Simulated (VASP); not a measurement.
A run of VASP 6.6.1:

File INCAR:

```
  PREC = Accurate
  ENCUT = 600
  EDIFF = 1E-6
  ISMEAR = 0
  SIGMA = 0.1
  LREAL = F
  LASPH = T
  NELM = 120
  ALGO = Normal
  ISIF = 2
  LWAVE = F
  LCHARG = F
  GGA = PE
  NBANDS = 16
  GGA_COMPAT = F
```

KPOINTS

```
regular mesh
0
Gamma
  6 6 6
```

The input POSCAR:

```
GaO
1.0
    2.8336194339      0.0000000000      0.0000000000
    0.0000000000      2.8336194339      0.0000000000
    0.0000000000      0.0000000000      2.8336194339
Ga O
1 1
Direct
    0.0000000000      0.0000000000      0.0000000000
    0.5000000000      0.5000000000      0.5000000000
```

Potentials or basis: VASP PAW PBE potentials, release 64 (Ga_d, O).

Run with:

```bash
$ cat potpaw_PBE.64/Ga_d/POTCAR potpaw_PBE.64/O/POTCAR > POTCAR
$ mpirun -np 1 vasp_std > vasp.out
```

Hardware: 1 thread of Intel Xeon 8481C (shared host).

Question: Estimate the wall time of this run.

Answer: Wall time 9 s on 1 thread of Intel Xeon 8481C (shared host), peak memory 0.14 GiB. Counts: scf iterations 12, k points 20.
